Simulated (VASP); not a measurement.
Ca9Mg7O16, 64 atoms in the cell. The typed cell holds 64 atoms: a = 9.114 Å, b = 9.114 Å, c = 9.114 Å, α = 90.00°, β = 90.00°, γ = 90.00°. 

* Program: VASP 6.6.1
* Task: single point
* Functional: HSE06
* Potentials or basis: VASP PAW PBE potentials, release 64 (O, Mg, Ca_sv)
* Cutoff: 520 eV
* k mesh: 1 × 1 × 1
* Occupations: fermi-dirac, width 0.05 eV
* Spin: no spin polarisation
* Dipole correction: no
* Grid for exact exchange (PRECFOCK): Fast
* Further INCAR settings: LREAL = Auto; ALGO = Normal; EDIFF = 1e-07; NBANDS = 238
* Share of exact exchange: 0.25
* Screening parameter: 0.2079 1/Å

Potentials or basis: VASP PAW PBE potentials, release 64 (O, Mg, Ca_sv).

Run with:

```console
$ cat potpaw_PBE.64/O/POTCAR potpaw_PBE.64/Mg/POTCAR potpaw_PBE.64/Ca_sv/POTCAR > POTCAR
$ cp INCAR.step1 INCAR
$ mpirun -np 1 vasp_gam > vasp.out
$ cp INCAR.step2 INCAR
$ mpirun -np 1 vasp_gam > vasp.out
```

Hardware: 1 × NVIDIA H100 80GB with 1 thread of AMD EPYC 7R13 Processor (Zen 3) (shared host).

Estimate the wall time of this run.

Run time: 17 min on 1 × NVIDIA H100 80GB with 1 thread of AMD EPYC 7R13 Processor (Zen 3), on a shared host, peak memory 1.6 GiB. Counts: k points 1.
